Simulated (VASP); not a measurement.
Write the native input for VASP 6.6.1 that does the following.

```yaml
Task: single point
Functional: r2SCAN
Potentials_or_basis: VASP PAW PBE potentials, release 64 (Pt, S)
Cutoff: 440 eV
k_mesh: 12 × 12 × 1
Occupations: gaussian, width 0.01 eV
Spin: no spin polarisation
Dipole_correction: yes
Further_INCAR_settings: ALGO = Normal; EDIFF = 1e-06; NBANDS = 18
```

PtS2, a slab with vacuum:

```
CELL_PARAMETERS angstrom
3.53800 0.00000 0.00000
-1.76900 3.06400 0.00000
0.00000 0.00000 29.68496
ATOMIC_POSITIONS crystal
Pt 0.00000 0.00000 0.30318
S 0.33333 0.66667 0.34494
S 0.66667 0.33333 0.26142
```

One way to write it, as run:

POSCAR

```
PtS2
1.0
    3.5380018937      0.0000000000      0.0000000000
   -1.7690009468      3.0639995186      0.0000000000
    0.0000000000      0.0000000000     29.6849614792
Pt S
1 2
Direct
    0.0000000000      0.0000000000      0.3031838194
    0.3333333333      0.6666666667      0.3449446990
    0.6666666667      0.3333333333      0.2614229398
```

INCAR.step1

```
PREC = Accurate
ENCUT = 440
ISMEAR = 0
SIGMA = 0.01
LREAL = False
LASPH = True
NELM = 120
LDIPOL = True
IDIPOL = 3
DIPOL = 0.5 0.5 0.303
NBANDS = 18
GGA = PE
ALGO = Normal
EDIFF = 1E-5
LWAVE = True
LCHARG = False
GGA_COMPAT = False
NELMDL = -8
```

INCAR.step2

```
PREC = Accurate
ENCUT = 440
EDIFF = 1E-6
ISMEAR = 0
SIGMA = 0.01
LREAL = False
LASPH = True
NELM = 120
ALGO = Normal
ISIF = 2
LWAVE = False
LCHARG = False
LDIPOL = True
IDIPOL = 3
DIPOL = 0.5 0.5 0.303
METAGGA = R2SCAN
LMIXTAU = True
NBANDS = 18
ISTART = 1
GGA_COMPAT = False
```

KPOINTS

```
Automatic mesh
0
Gamma
  12 12 1
```

Potentials or basis: VASP PAW PBE potentials, release 64 (Pt, S).

Launch:

```bash
$ cat potpaw_PBE.64/Pt/POTCAR potpaw_PBE.64/S/POTCAR > POTCAR
$ cp INCAR.step1 INCAR
$ mpirun -np 1 vasp_std > vasp.out
$ cp INCAR.step2 INCAR
$ mpirun -np 1 vasp_std > vasp.out
```

Results of the run:

```yaml
Largest_force: 0.007 eV/Å
Band_gap_on_the_k_mesh: 2.05 eV (least direct gap 2.21 eV)
```

Caveat: the PAW data sets were made with another functional, which shifts forces and pressure a little; spin-orbit coupling is left out, which moves the levels of the heavy elements.

Run time: 8.9 min on 1 thread of Intel Xeon 8481C, with other jobs on the host, peak memory 0.44 GiB.
